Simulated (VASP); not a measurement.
# W (Im-3m) in VASP: a series of runs

The runs below take W through elastic constants, with PBE.

Everything below comes from runs of VASP 6.6.1. Logs are shortened: lines on timing, memory, paths and dates and some standing lists are left out, and cuts for length are marked.

### Step 1. The cell of the first run

It takes space group Im-3m (No. 229, cubic). Conventional cell: a = 3.085 Å, b = 3.085 Å, c = 3.085 Å, α = 90.00°, β = 90.00°, γ = 90.00°. Within 3.5 Å of W (site symmetry m-3m) lie 14 W at 2.67 to 3.08 Å.

### Step 2. Elastic constants, PBE

Input file INCAR:

```
PREC = Accurate ; ENCUT = 600
EDIFF = 1E-8 ; ISMEAR = -1
SIGMA = 0.15 ; LREAL = False
LASPH = True ; NELM = 80
ALGO = Fast ; ISIF = 3
LWAVE = False ; LCHARG = False
GGA = PE ; IBRION = 6
NFREE = 2 ; POTIM = 0.015
NSW = 1
```

Input file KPOINTS:

```
Automatic mesh
0
Gamma
  20 20 20
```

Input file POSCAR:

```
W
1.0
   -1.5422827445      1.5422827445      1.5422827445
    1.5422827445     -1.5422827445      1.5422827445
    1.5422827445      1.5422827445     -1.5422827445
W
1
Direct
    0.0000000000      0.0000000000      0.0000000000
```

Potentials or basis: VASP PAW PBE potentials, release 64 (W_sv).

On the command line:

```console
$ cat potpaw_PBE.64/W_sv/POTCAR > POTCAR
$ mpirun -np 1 vasp_std > vasp.out
```

OUTCAR:

```text
PREC = Accurate
   ENCUT = 600
   EDIFF = 1E-8
   ISMEAR = -1
   LREAL = False
   LASPH = True
   NELM = 80
   ISIF = 3
   GGA = PE
   IBRION = 6
   NFREE = 2
   POTIM = 0.015
   NSW = 1

 ion  position               nearest neighbor table
   1  0.000  0.000  0.000-

  LATTYP: Found a body centered cubic cell.
 ALAT       =     3.0845654890

  Lattice vectors:

 A1 = (  -1.5422827445,   1.5422827445,   1.5422827445)
 A2 = (   1.5422827445,  -1.5422827445,   1.5422827445)
 A3 = (   1.5422827445,   1.5422827445,  -1.5422827445)

Analysis of symmetry for initial positions (statically):
=====================================================================
 Subroutine PRICEL returns:
 Original cell was already a primitive cell.

 Routine SETGRP: Setting up the symmetry group for a
 body centered cubic supercell.

 Subroutine GETGRP returns: Found 48 space group operations
 (whereof 48 operations were pure point group operations)
 out of a pool of 48 trial point group operations.

The static configuration has the point symmetry O_h .

Analysis of symmetry for dynamics (positions and initial velocities):
=====================================================================
 Subroutine PRICEL returns:
 Original cell was already a primitive cell.

 Routine SETGRP: Setting up the symmetry group for a
 body centered cubic supercell.

 Subroutine GETGRP returns: Found 48 space group operations
 (whereof 48 operations were pure point group operations)
 out of a pool of 48 trial point group operations.

The dynamic configuration has the point symmetry O_h .

 Subroutine INISYM returns: Found 48 space group operations
 (whereof 48 operations are pure point group operations),
 and found     1 'primitive' translations

----------------------------------------------------------------------------------------

                                     Primitive cell

  volume of cell :      14.6741

  direct lattice vectors                    reciprocal lattice vectors
    -1.542282745  1.542282745  1.542282745     0.000000000  0.324194770  0.324194770
     1.542282745 -1.542282745  1.542282745     0.324194770  0.000000000  0.324194770
     1.542282745  1.542282745 -1.542282745     0.324194770  0.324194770  0.000000000

  length of vectors
     2.671312073  2.671312073  2.671312073     0.458480641  0.458480641  0.458480641

  position of ions in fractional coordinates (direct lattice)
     0.000000000  0.000000000  0.000000000

  ion indices of the primitive-cell ions
   primitive index   ion index
                 1           1

----------------------------------------------------------------------------------------

 KPOINTS: Automatic mesh

Automatic generation of k-mesh.
 Grid dimensions read from file:
 generate k-points for:   20   20   20

 Generating k-lattice:

  Cartesian coordinates                     Fractional coordinates (reciprocal lattice)
     0.000000000  0.016209739  0.016209739     0.050000000  0.000000000  0.000000000
     0.016209739  0.000000000  0.016209739     0.000000000  0.050000000  0.000000000
     0.016209739  0.016209739  0.000000000     0.000000000  0.000000000  0.050000000

  Length of vectors
     0.022924032  0.022924032  0.022924032

  Shift w.r.t. Gamma in fractional coordinates (k-lattice)
     0.000000000  0.000000000  0.000000000
[... 97 lines left out ...]
  ext. energy  EPLUGINS =         0.00000000
  ---------------------------------------------------
  free energy    TOTEN  =       -12.81886978 eV

  energy without entropy =      -12.78652376  energy(sigma->0) =      -12.80269677

------------------------ aborting loop because EDIFF is reached ----------------------------------------

  FORCE on cell =-STRESS in cart. coord.  units (eV):
  Direction    XX          YY          ZZ          XY          YZ          ZX
  --------------------------------------------------------------------------------------
  -------------------------------------------------------------------------------------
  Total        3.3043302      3.3043302      3.3043302     -0.0000000     -0.0000000     -0.0000000
  in kB      360.7796534    360.7796534    360.7796534     -0.0000000     -0.0000000     -0.0000000
  external PRESSURE =     360.7796534 kB  Pullay stress =       0.0000000 kB
[... 86 lines left out ...]
  FREE ENERGIE OF THE ION-ELECTRON SYSTEM (eV)
  ---------------------------------------------------
  free  energy   TOTEN  =       -12.7617068681 eV

  energy  without entropy=      -12.7292382421  energy(sigma->0) =      -12.74547256

[... ionic steps 4 to 12 ...]

--------------------------------------- Ionic step       13  -------------------------------------------

 number of electron      14.0000000 magnetization

------------------------ aborting loop because EDIFF is reached ----------------------------------------
[... 65 lines left out ...]
--------------------------------------- Ionic step       15  -------------------------------------------

 number of electron      14.0000000 magnetization

 Free energy of the ion-electron system (eV)
  ---------------------------------------------------
  ext. energy  EPLUGINS =         0.00000000
  ---------------------------------------------------
  free energy    TOTEN  =       -12.81886982 eV

  energy without entropy =      -12.78652345  energy(sigma->0) =      -12.80269664

 E-fermi :  12.6212     XC(G=0): -14.0833

 val. band max:       12.6095607901   @ k =  -0.2500   0.3500   0.1500
 cond. band min:      12.6349880735   @ k =   0.5000   0.5000   0.2000
 fundamental gap:      0.0254272835
 Fermi energy:        12.6211860944

 k-point     1 :       0.0000    0.0000    0.0000
  band No.  band energies     occupation
      1     -61.4948      2.00000
      2     -24.9240      2.00000
      3     -24.9240      2.00000
      4     -24.9240      2.00000
      5       2.5393      2.00000
      6      11.2281      1.99981
      7      11.2281      1.99981
      8      11.2281      1.99981
      9      15.0416      0.00000
     10      15.0416      0.00000
     11      27.2799      0.00000
[... 309 lines left out ...]
 k-point    24 :       0.2500    0.1000    0.0000
  band No.  band energies     occupation
      1     -61.3642      2.00000
      2     -26.0578      2.00000
      3     -25.2965      2.00000
      4     -24.9908      2.00000
      5       5.9987      2.00000
      6       9.4148      2.00000
      7      10.3215      2.00000
      8      14.2277      0.00004
      9      15.7604      0.00000
     10      16.1294      0.00000
     11      27.1484      0.00000

 [... further k-points ...]

------------------------ aborting loop because EDIFF is reached ----------------------------------------

  FORCE on cell =-STRESS in cart. coord.  units (eV):
  Direction    XX          YY          ZZ          XY          YZ          ZX
  --------------------------------------------------------------------------------------
  -------------------------------------------------------------------------------------
  Total        3.3055650      3.3055650      3.3055650      0.0000000      0.0000000      0.0000000
  in kB      360.9144747    360.9144747    360.9144747      0.0000000      0.0000000      0.0000000
  external PRESSURE =     360.9144747 kB  Pullay stress =       0.0000000 kB
[... 16 lines left out ...]
  FREE ENERGIE OF THE ION-ELECTRON SYSTEM (eV)
  ---------------------------------------------------
  free  energy   TOTEN  =       -12.8188698229 eV

  energy  without entropy=      -12.7865234494  energy(sigma->0) =      -12.80269664

 INTERNAL STRAIN TENSORS FROM STRAINED CELLS
 ============================================

 INTERNAL STRAIN TENSOR FOR ION    1 for displacements in x,y,z  (eV/Angst):
          X           Y           Z          XY          YZ          ZX
  --------------------------------------------------------------------------------
  x    -0.00000    -0.00000    -0.00000    -0.00000     0.00000    -0.00000
  y    -0.00000     0.00000    -0.00000    -0.00000    -0.00000     0.00000
  z    -0.00000    -0.00000    -0.00000    -0.00000     0.00000    -0.00000

 INTERNAL STRAIN TENSORS FROM DISPLACED ATOMS
 ============================================

 INTERNAL STRAIN TENSOR FOR ION    1 for displacements in x,y,z  (eV/Angst):
          X           Y           Z          XY          YZ          ZX
  --------------------------------------------------------------------------------
  x     0.00000     0.00000     0.00000     0.00000     0.00000     0.00000
  y     0.00000     0.00000     0.00000     0.00000     0.00000     0.00000
  z     0.00000     0.00000     0.00000     0.00000     0.00000     0.00000

 Eigenvectors and eigenvalues of the dynamical matrix
 ----------------------------------------------------

   1 f/i=    0.000000 THz     0.000000 2PiTHz    0.000000 cm-1     0.000000 meV
             X         Y         Z           dx          dy          dz
      0.000000  0.000000  0.000000     1.000000    0.000000    0.000000

   2 f/i=    0.000000 THz     0.000000 2PiTHz    0.000000 cm-1     0.000000 meV
             X         Y         Z           dx          dy          dz
      0.000000  0.000000  0.000000     0.000000    1.000000    0.000000

   3 f/i=    0.000000 THz     0.000000 2PiTHz    0.000000 cm-1     0.000000 meV
             X         Y         Z           dx          dy          dz
      0.000000  0.000000  0.000000     0.000000    0.000000    1.000000

--------------------------------------------------------------------------------------------------------

 ELASTIC MODULI CONTR FROM IONIC RELAXATION (kBar)
 Direction    XX          YY          ZZ          XY          YZ          ZX
 --------------------------------------------------------------------------------
 XX           0.0000      0.0000      0.0000      0.0000      0.0000      0.0000
 YY           0.0000      0.0000      0.0000      0.0000      0.0000      0.0000
 ZZ           0.0000      0.0000      0.0000      0.0000      0.0000      0.0000
 XY           0.0000      0.0000      0.0000      0.0000      0.0000      0.0000
 YZ           0.0000      0.0000      0.0000      0.0000      0.0000      0.0000
 ZX           0.0000      0.0000      0.0000      0.0000      0.0000      0.0000
 --------------------------------------------------------------------------------

 TOTAL ELASTIC MODULI (kBar)
 Direction    XX          YY          ZZ          XY          YZ          ZX
 --------------------------------------------------------------------------------
 XX        6793.8994   2777.7241   2777.7241      0.0000     -0.0000      0.0000
 YY        2777.7241   6793.8994   2777.7241     -0.0000     -0.0000      0.0000
 ZZ        2777.7241   2777.7241   6793.8994     -0.0000     -0.0000      0.0000
 XY           0.0000     -0.0000     -0.0000   2005.9996      0.0000      0.0000
 YZ          -0.0000     -0.0000     -0.0000      0.0000   2005.9996      0.0000
 ZX           0.0000      0.0000      0.0000      0.0000      0.0000   2005.9996
 --------------------------------------------------------------------------------
```

It took 41 min on 1 thread of Intel Xeon 8259CL, shared host; peak memory 0.77 GiB.

Results:

```
Elastic constants C11, C12, C44 : 715, 314, 201 GPa
Voigt bulk modulus              : 448 GPa
```

Elastic tensor in Voigt notation (GPa, in the Cartesian axes of the cell as first typed):
```
715 314 314   0   0   0
314 715 314   0   0   0
314 314 715   0   0   0
  0   0   0 201   0   0
  0   0   0   0 201   0
  0   0   0   0   0 201
```

Clamped-ion elastic tensor (GPa):
```
715 314 314   0   0   0
314 715 314   0   0   0
314 314 715   0   0   0
  0   0   0 201   0   0
  0   0   0   0 201   0
  0   0   0   0   0 201
```

Note on the elastic constants: the cell is under a pressure of 36.1 GPa, the mean of the first three numbers on OUTCAR's first "in kB" line. VASP's IBRION = 6 tables leave the pressure out of the nine constants of the upper-left block (C11, C12, …, C33). This is a convention, and it matters only for a stressed cell: the moduli and the test of stability need the slopes of stress against strain, which include it. So 36.1 GPa was added to those nine, and the others, such as C44, are unchanged. That makes C11 715 GPa in place of 679, and the Voigt bulk modulus 448 GPa in place of 412. The table in the OUTCAR excerpt is as VASP printed it.

Caveat: the cell is under stress, which shifts elastic constants; spin-orbit coupling is left out, which moves the levels of the heavy elements.

### Step 3. Elastic constants, PBE

This run uses another cell than the first one, of 15.30 Å³/atom.

Input file INCAR:

```
SYSTEM = W
  PREC = Accurate
  ENCUT = 600
  EDIFF = 1E-8
  ISMEAR = -1
  SIGMA = 0.15
  LREAL = .False.
  LASPH = .True.
  NELM = 60
  ALGO = Fast
  ISIF = 3
  LWAVE = .False.
  LCHARG = .True.
  GGA = PE
  IBRION = 6
  NFREE = 2
  POTIM = 0.015
  NSW = 1
```

Input file KPOINTS:

```
regular mesh
0
Gamma
  20 20 20
  0 0 0
```

Input file POSCAR:

```
W
1.0
   -1.5639030704      1.5639030704      1.5639030704
    1.5639030704     -1.5639030704      1.5639030704
    1.5639030704      1.5639030704     -1.5639030704
W
1
Direct
    0.0000000000      0.0000000000      0.0000000000
```

Potentials or basis: VASP PAW PBE potentials, release 64 (W_sv).

On the command line:

```console
$ cat potpaw_PBE.64/W_sv/POTCAR > POTCAR
$ mpirun -np 1 vasp_std > vasp.out
```

Run time: 44 min. Hardware: 1 thread of Intel Xeon 8259CL, shared host; peak memory 0.79 GiB.

The run converged. Its results:

```yaml
Elastic_constants_C11_C12_C44: 624, 260, 175 GPa
Voigt_bulk_modulus: 382 GPa
```

Elastic tensor in Voigt notation (GPa, in the Cartesian axes of the cell as first typed):
```
624 260 260   0   0   0
260 624 260   0   0   0
260 260 624   0   0   0
  0   0   0 175   0   0
  0   0   0   0 175   0
  0   0   0   0   0 175
```

Clamped-ion elastic tensor (GPa):
```
624 260 260   0   0   0
260 624 260   0   0   0
260 260 624   0   0   0
  0   0   0 175   0   0
  0   0   0   0 175   0
  0   0   0   0   0 175
```

Note on the elastic constants: here the cell is under a pressure of 18.8 GPa, so 18.8 GPa was added to the nine constants of the upper-left block (C11, C12, …, C33). That makes C11 624 GPa in place of 605, and the Voigt bulk modulus 382 GPa in place of 363.

Caveat: the cell is under stress, which shifts elastic constants; spin-orbit coupling is left out, which moves the levels of the heavy elements.
